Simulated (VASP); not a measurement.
# HoNb3I (Pm-3m) in VASP: a series of runs

The runs below take HoNb3I through single point, relaxation of cell and atoms, with PBE.

Everything below comes from runs of VASP 6.6.1. Logs are shortened: lines on timing, memory, paths and dates and some standing lists are left out, and cuts for length are marked.

**1. The cell of the first run**

Symmetry: Pm-3m, No. 221, cubic system. The conventional cell has a = 4.874 Å, b = 4.874 Å, c = 4.874 Å, α = 90.00°, β = 90.00°, γ = 90.00°. Within 3.2 Å of Ho (site symmetry m-3m) lie 6 Nb at 2.44 Å. Nb (site symmetry 4/mmm) has 2 Ho at 2.44 Å within 3.2 Å. I (site symmetry m-3m) has 12 Nb at 3.45 Å and 8 Ho at 4.22 Å within 4.5 Å.

The cell was generated, and may not be a known phase.

**2. Single point, PBE**

Input file INCAR:

```
PREC = Accurate ; ENCUT = 500
EDIFF = 1E-6 ; ISMEAR = 0
SIGMA = 0.1 ; LREAL = F
LASPH = T ; NELM = 200
ALGO = Normal ; ISIF = 2
LWAVE = F ; LCHARG = F
GGA = PE ; NBANDS = 36
GGA_COMPAT = F ; LMAXMIX = 6
```

Input file KPOINTS:

```
regular mesh
0
Gamma
  4 4 4
```

Input file POSCAR:

```
HoNb3I
1.0
    4.8741589900      0.0000000000      0.0000000000
    0.0000000000      4.8741589900      0.0000000000
    0.0000000000      0.0000000000      4.8741589900
Ho Nb I
1 3 1
Direct
    0.0000000000      0.0000000000      0.0000000000
    0.5000000000      0.0000000000      0.0000000000
    0.0000000000      0.5000000000      0.0000000000
    0.0000000000      0.0000000000      0.5000000000
    0.5000000000      0.5000000000      0.5000000000
```

Potentials or basis: VASP PAW PBE potentials, release 64 (Ho_3, Nb_sv, I), 4f in core.

Started as:

```console
$ cat potpaw_PBE.64/Ho_3/POTCAR potpaw_PBE.64/Nb_sv/POTCAR potpaw_PBE.64/I/POTCAR > POTCAR
$ mpirun -np 1 vasp_std > vasp.out
```

OUTCAR:

```text
PREC = Accurate
   ENCUT = 500
   EDIFF = 1E-6
   ISMEAR = 0
   LREAL = F
   LASPH = T
   NELM = 200
   ISIF = 2
   GGA = PE

 ion  position               nearest neighbor table
   1  0.000  0.000  0.000-   2 2.44   3 2.44   4 2.44   4 2.44   3 2.44   2 2.44
   2  0.500  0.000  0.000-   1 2.44   1 2.44
   3  0.000  0.500  0.000-   1 2.44   1 2.44
   4  0.000  0.000  0.500-   1 2.44   1 2.44
   5  0.500  0.500  0.500-

  LATTYP: Found a simple cubic cell.
 ALAT       =     4.8741589900

  Lattice vectors:

 A1 = (   4.8741589900,   0.0000000000,   0.0000000000)
 A2 = (   0.0000000000,   4.8741589900,   0.0000000000)
 A3 = (   0.0000000000,   0.0000000000,   4.8741589900)

Analysis of symmetry for initial positions (statically):
=====================================================================
 Subroutine PRICEL returns:
 Original cell was already a primitive cell.

 Routine SETGRP: Setting up the symmetry group for a
 simple cubic supercell.

 Subroutine GETGRP returns: Found 48 space group operations
 (whereof 48 operations were pure point group operations)
 out of a pool of 48 trial point group operations.

The static configuration has the point symmetry O_h .

Analysis of symmetry for dynamics (positions and initial velocities):
=====================================================================
 Subroutine PRICEL returns:
 Original cell was already a primitive cell.

 Routine SETGRP: Setting up the symmetry group for a
 simple cubic supercell.

 Subroutine GETGRP returns: Found 48 space group operations
 (whereof 48 operations were pure point group operations)
 out of a pool of 48 trial point group operations.

The dynamic configuration has the point symmetry O_h .

 Subroutine INISYM returns: Found 48 space group operations
 (whereof 48 operations are pure point group operations),
 and found     1 'primitive' translations

----------------------------------------------------------------------------------------

                                     Primitive cell

  volume of cell :     115.7975

  direct lattice vectors                    reciprocal lattice vectors
     4.874158990  0.000000000  0.000000000     0.205163599  0.000000000  0.000000000
     0.000000000  4.874158990  0.000000000     0.000000000  0.205163599  0.000000000
     0.000000000  0.000000000  4.874158990     0.000000000  0.000000000  0.205163599

  length of vectors
     4.874158990  4.874158990  4.874158990     0.205163599  0.205163599  0.205163599

  position of ions in fractional coordinates (direct lattice)
     0.000000000  0.000000000  0.000000000
     0.500000000  0.000000000  0.000000000
     0.000000000  0.500000000  0.000000000
     0.000000000  0.000000000  0.500000000
     0.500000000  0.500000000  0.500000000

  ion indices of the primitive-cell ions
   primitive index   ion index
                 1           1
                 2           2
                 3           3
                 4           4
                 5           5

----------------------------------------------------------------------------------------

 KPOINTS: regular mesh

Automatic generation of k-mesh.
 Grid dimensions read from file:
 generate k-points for:    4    4    4

 Generating k-lattice:

  Cartesian coordinates                     Fractional coordinates (reciprocal lattice)
     0.051290900  0.000000000  0.000000000     0.250000000  0.000000000  0.000000000
     0.000000000  0.051290900  0.000000000     0.000000000  0.250000000  0.000000000
     0.000000000  0.000000000  0.051290900     0.000000000  0.000000000  0.250000000

  Length of vectors
     0.051290900  0.051290900  0.051290900

  Shift w.r.t. Gamma in fractional coordinates (k-lattice)
     0.000000000  0.000000000  0.000000000

 Subroutine IBZKPT returns following result:
 ===========================================

 Found     10 irreducible k-points:

 Following reciprocal coordinates:
            Coordinates               Weight
  0.000000  0.000000  0.000000      1.000000
  0.250000  0.000000  0.000000      6.000000
  0.500000  0.000000  0.000000      3.000000
  0.250000  0.250000  0.000000     12.000000
  0.500000  0.250000  0.000000     12.000000
  0.500000  0.500000  0.000000      3.000000
  0.250000  0.250000  0.250000      8.000000
  0.500000  0.250000  0.250000     12.000000
  0.500000  0.500000  0.250000      6.000000
  0.500000  0.500000  0.500000      1.000000
   k-points           NKPTS =     10   k-points in BZ     NKDIM =     10   number of bands    NBANDS=     36
   number of dos      NEDOS =    301   number of ions     NIONS =      5
   total plane-waves  NPLWV =  46656
   dimension x,y,z NGX =    36 NGY =   36 NGZ =   36
   dimension x,y,z NGXF=    72 NGYF=   72 NGZF=   72
   ions per type =               1   3   1
   NGX,Y,Z   is equivalent  to a cutoff of  12.28, 12.28, 12.28 a.u.
   NGXF,Y,Z  is equivalent  to a cutoff of  24.56, 24.56, 24.56 a.u.
 SYSTEM =  unknown system
   PREC   = accura    normal or accurate (medium, high low for compatibility)
   ISTART =      0    job   : 0-new  1-cont  2-samecut
   ICHARG =      2    charge: 1-file 2-atom 10-const
   ISPIN  =      1    spin polarized calculation?
   LNONCOLLINEAR =      F non collinear calculations
   LSORBIT =      F    spin-orbit coupling
   LASPH  =      T    aspherical Exc in radial PAW
   ENCUT  =  500.0 eV  36.75 Ry    6.06 a.u.   8.89  8.89  8.89*2*pi/ulx,y,z
   NELM   =    200;   NELMIN=  2; NELMDL= -5     # of ELM steps
   EDIFF  = 0.1E-05   stopping-criterion for ELM
   LREAL  =      F    real-space projection
   EDIFFG = 0.1E-04   stopping-criterion for IOM
   NSW    =      0    number of steps for IOM
   IBRION =     -1    ionic relax: 0-MD 1-quasi-New 2-CG
   NFREE  =      0    steps in history (QN), initial steepest desc. (CG)
   ISIF   =      2    stress and relaxation
   ISYM   =      2    0-nonsym 1-usesym 2-fastsym
   POTIM  = 0.5000    time-step for ionic-motion
   TEBEG  =    0.0;   TEEND  =   0.0 temperature during run
   PSTRESS=    0.0 pullay stress
   NELECT =      55.0000    total number of electrons
   NUPDOWN=      -1.0000    fix difference up-down
   EMIN   =  10.00;   EMAX   =-10.00  energy-range for DOS
   EFERMI =   0.00;   METHOD = LEGACY
   ISMEAR =     0;   SIGMA  =   0.10  broadening in eV -4-tet -1-fermi 0-gaus
   EFERMI_NEDOS =   21; number of points for ismear=-14 and -15
   IALGO  =     38    algorithm
   IMIX   =      4    mixing-type and parameters
     AMIX     =   0.40;   BMIX     =  1.00
     AMIX_MAG =   1.60;   BMIX_MAG =  1.00
  volume/ion in A,a.u.               =      23.16       156.29
  Fermi-wavevector in a.u.,A,eV,Ry     =   1.277309  2.413764 22.198160  1.631519
  Thomas-Fermi vector in A             =   2.409916
   LORBIT       =      0    0 simple, 1 ext, 2 COOP (PROOUT), +10 PAW based schemes
   GGA     = PE    functional components
   LHFCALC =     F    Hartree Fock is set to
   AEXX    =    0.0000 exact exchange contribution
   IVDW    =     0    specifies the selected vdW correction
   LEPSILON=     F    determine dielectric tensor
   LRPA    =     F    only Hartree local field effects (RPA)
 non-spin polarized calculation
 Gauss-broadening in eV      SIGMA  =   0.10
  energy-cutoff  :      500.00
  volume of cell :      115.80
 maximum number of plane-waves:      3016
 NGX is ok and might be reduce to    36
   NGX = 17   NGY = 17   NGZ = 17

 number of electron      54.9999995 magnetization

 Free energy of the ion-electron system (eV)
  ---------------------------------------------------
  ext. energy  EPLUGINS =         0.00000000
  ---------------------------------------------------
  free energy    TOTEN  =       -26.03803681 eV

  energy without entropy =      -26.00543782  energy(sigma->0) =      -26.02173732

 E-fermi :   8.0964     XC(G=0): -10.9844

 val. band max:        8.0870119362   @ k =   0.2500   0.2500   0.2500
 cond. band min:       8.1621433131   @ k =   0.5000   0.2500   0.0000
 fundamental gap:      0.0751313769
 Fermi energy:         8.0964423718

 k-point     1 :       0.0000    0.0000    0.0000
  band No.  band energies     occupation
      1     -46.8604      2.00000
      2     -46.8287      2.00000
      3     -46.8287      2.00000
      4     -23.4166      2.00000
      5     -23.4166      2.00000
      6     -23.4166      2.00000
[... 28 lines left out ...]
     35      10.6486      0.00000
     36      12.8582      0.00000

 k-point     2 :       0.2500    0.0000    0.0000
  band No.  band energies     occupation
      1     -46.8625      2.00000
      2     -46.8411      2.00000
      3     -46.8287      2.00000
      4     -23.4011      2.00000
      5     -23.4011      2.00000
      6     -23.2415      2.00000
[... 28 lines left out ...]
     35      10.6492      0.00000
     36      11.1135      0.00000

 k-point     3 :       0.5000    0.0000    0.0000
  band No.  band energies     occupation
      1     -46.8682      2.00000
      2     -46.8498      2.00000
      3     -46.8287      2.00000
      4     -23.3846      2.00000
      5     -23.3846      2.00000
      6     -23.0286      2.00000
[... 28 lines left out ...]
     35      10.6534      0.00000
     36      10.6958      0.00000

 k-point     4 :       0.2500    0.2500    0.0000
  band No.  band energies     occupation
      1     -46.8636      2.00000
      2     -46.8485      2.00000
      3     -46.8347      2.00000
      4     -23.3853      2.00000
      5     -23.2395      2.00000
      6     -23.2149      2.00000
[... 28 lines left out ...]
     35       9.9398      0.00000
     36      10.3016      0.00000

 k-point     5 :       0.5000    0.2500    0.0000
  band No.  band energies     occupation
      1     -46.8682      2.00000
      2     -46.8569      2.00000
      3     -46.8361      2.00000
      4     -23.3682      2.00000
      5     -23.2115      2.00000
      6     -23.0646      2.00000
[... 28 lines left out ...]
     35       9.7095      0.00000
     36      10.6409      0.00000

 k-point     6 :       0.5000    0.5000    0.0000
  band No.  band energies     occupation
      1     -46.8682      2.00000
      2     -46.8682      2.00000
      3     -46.8392      2.00000
      4     -23.3504      2.00000
      5     -23.0869      2.00000
      6     -23.0162      2.00000
[... 28 lines left out ...]
     35      10.2332      0.00000
     36      10.2333      0.00000

 k-point     7 :       0.2500    0.2500    0.2500
  band No.  band energies     occupation
      1     -46.8643      2.00000
      2     -46.8485      2.00000
      3     -46.8485      2.00000
      4     -23.2381      2.00000
      5     -23.1997      2.00000
      6     -23.1997      2.00000
[... 28 lines left out ...]
     35      10.3557      0.00000
     36      10.5051      0.00000

 k-point     8 :       0.5000    0.2500    0.2500
  band No.  band energies     occupation
      1     -46.8682      2.00000
      2     -46.8590      2.00000
      3     -46.8485      2.00000
      4     -23.2117      2.00000
      5     -23.1805      2.00000
      6     -23.0683      2.00000
[... 28 lines left out ...]
     35      10.0440      0.00000
     36      10.6226      0.00000

 k-point     9 :       0.5000    0.5000    0.2500
  band No.  band energies     occupation
      1     -46.8682      2.00000
      2     -46.8682      2.00000
      3     -46.8537      2.00000
      4     -23.1798      2.00000
      5     -23.0865      2.00000
      6     -23.0614      2.00000
[... 28 lines left out ...]
     35      10.0078      0.00000
     36      10.0229      0.00000

 k-point    10 :       0.5000    0.5000    0.5000
  band No.  band energies     occupation
      1     -46.8682      2.00000
      2     -46.8682      2.00000
      3     -46.8682      2.00000
      4     -23.0861      2.00000
      5     -23.0861      2.00000
      6     -23.0861      2.00000
[... 28 lines left out ...]
     35      10.0539      0.00000
     36      10.4037      0.00000

------------------------ aborting loop because EDIFF is reached ----------------------------------------

  FORCE on cell =-STRESS in cart. coord.  units (eV):
  Direction    XX          YY          ZZ          XY          YZ          ZX
  --------------------------------------------------------------------------------------
  -------------------------------------------------------------------------------------
  Total        8.1275204      8.1275204      8.1275204      0.0000000      0.0000000     -0.0000000
  in kB      112.4526199    112.4526199    112.4526199      0.0000000      0.0000000     -0.0000000
  external PRESSURE =     112.4526199 kB  Pullay stress =       0.0000000 kB

 VOLUME and BASIS-vectors are now :
 -----------------------------------------------------------------------------
  energy-cutoff  :      500.00
  volume of cell :      115.80
      direct lattice vectors                 reciprocal lattice vectors
     4.874158990  0.000000000  0.000000000     0.205163599  0.000000000  0.000000000
     0.000000000  4.874158990  0.000000000     0.000000000  0.205163599  0.000000000
     0.000000000  0.000000000  4.874158990     0.000000000  0.000000000  0.205163599

 POSITION                                       TOTAL-FORCE (eV/Angst)
 -----------------------------------------------------------------------------------
      0.00000      0.00000      0.00000         0.000000      0.000000      0.000000
      2.43708      0.00000      0.00000         0.000000      0.000000      0.000000
      0.00000      2.43708      0.00000         0.000000      0.000000      0.000000
      0.00000      0.00000      2.43708         0.000000      0.000000      0.000000
      2.43708      2.43708      2.43708         0.000000      0.000000      0.000000
 -----------------------------------------------------------------------------------
    total drift:                                0.000000      0.000000     -0.000000

  FREE ENERGIE OF THE ION-ELECTRON SYSTEM (eV)
  ---------------------------------------------------
  free  energy   TOTEN  =       -26.0380368104 eV

  energy  without entropy=      -26.0054378224  energy(sigma->0) =      -26.02173732
```

Wall time 77 s (1 thread of Intel Xeon Platinum 8259CL at 2.50GHz (Skylake/Cascade Lake), shared host); peak memory 0.22 GiB.

Results:

| Quantity | Value |
| --- | --- |
| Free energy | -26.0380 eV |
| Pressure | 11.2 GPa |
| Band gap on the k mesh | zero (an odd number of electrons rules out a gap without spin polarisation) |

Levels at points of the mesh, in eV from the Fermi level:
| k point | band 24 | band 25 | band 26 | band 27 | band 28 | band 29 | band 30 | band 31 |
| --- | --- | --- | --- | --- | --- | --- | --- | --- |
| (0.00, 0.00, 0.00) | -2.28 | -2.28 | -1.61 | -1.61 | -0.57 | 0.50 | 0.50 | 0.50 |
| (0.50, 0.00, 0.00) | -1.49 | -0.96 | -0.92 | -0.47 | -0.22 | -0.22 | -0.04 | 0.93 |
| (0.50, 0.50, 0.00) | -0.80 | -0.65 | -0.63 | -0.34 | 0.49 | 0.78 | 1.00 | 1.27 |
| (0.50, 0.50, 0.50) | -0.48 | -0.48 | -0.48 | 1.15 | 1.15 | 1.75 | 1.75 | 1.75 |

Caveat: the cell stands under pressure; spin-orbit coupling is left out, which moves the levels of the heavy elements; the 4f electrons are frozen in the core, so they carry no moment and show no levels; an odd number of electrons without spin polarisation forces a metal; a magnetic or distorted state may lie lower; the run has no spin polarisation. Spin polarisation is off, so any magnetic state and its effect on volume and gap are missing.

**3. Single point, PBE**

This run uses another cell than the first one, of 26.03 Å³/atom.

Input file INCAR:

```
SYSTEM = HoNb3I
  ALGO = Normal
  EDIFF = 1E-6
  ENCUT = 500
  GGA = PE
  GGA_COMPAT = .FALSE.
  ISIF = 2
  ISMEAR = 0
  LASPH = .TRUE.
  LCHARG = .FALSE.
  LMAXMIX = 6
  LREAL = .FALSE.
  LWAVE = .FALSE.
  NBANDS = 36
  NELM = 200
  PREC = Accurate
  SIGMA = 0.1
```

Input file KPOINTS:

```
k-points
0
G
  4 4 4
  0 0 0
```

POSCAR, as its differences from that of step 2:

```diff
@@ -2,5 +2,5 @@
 1.0
-    4.8741589900      0.0000000000      0.0000000000
-    0.0000000000      4.8741589900      0.0000000000
-    0.0000000000      0.0000000000      4.8741589900
+    5.0680661806      0.0000000000      0.0000000000
+    0.0000000000      5.0680661806      0.0000000000
+    0.0000000000      0.0000000000      5.0680661806
 Ho Nb I
```

Potentials or basis: VASP PAW PBE potentials, release 64 (Ho_3, Nb_sv, I), 4f in core.

Started as:

```console
$ cat potpaw_PBE.64/Ho_3/POTCAR potpaw_PBE.64/Nb_sv/POTCAR potpaw_PBE.64/I/POTCAR > POTCAR
$ mpirun -np 1 vasp_std > vasp.out
```

It took 98 s on 1 thread of Intel Xeon Platinum 8259CL at 2.50GHz (Skylake/Cascade Lake), shared host; peak memory 0.25 GiB.

The run converged. Its results:

- Free energy: -26.5535 eV
- Pressure: 1.0 GPa
- Band gap on the k mesh: zero (an odd number of electrons rules out a gap without spin polarisation)

Levels at points of the mesh, in eV from the Fermi level:
| k point | band 25 | band 26 | band 27 | band 28 | band 29 | band 30 | band 31 | band 32 |
| --- | --- | --- | --- | --- | --- | --- | --- | --- |
| (0.00, 0.00, 0.00) | -1.93 | -1.25 | -1.25 | -0.62 | 0.56 | 0.56 | 0.56 | 2.13 |
| (0.50, 0.00, 0.00) | -0.92 | -0.67 | -0.34 | -0.12 | -0.12 | 0.13 | 0.88 | 1.43 |
| (0.50, 0.50, 0.00) | -0.51 | -0.45 | -0.28 | 0.48 | 0.80 | 1.02 | 1.02 | 1.05 |
| (0.50, 0.50, 0.50) | -0.30 | -0.30 | 1.09 | 1.09 | 1.22 | 1.42 | 1.42 | 1.43 |

Caveat: spin-orbit coupling is left out, which moves the levels of the heavy elements; the 4f electrons are frozen in the core, so they carry no moment and show no levels; an odd number of electrons without spin polarisation forces a metal; a magnetic or distorted state may lie lower; the run has no spin polarisation. Spin polarisation is off, so any magnetic state and its effect on volume and gap are missing.

[end of part 1 of 2]

The gap in the log of VASP goes by the Fermi energy; the results here count the filled bands.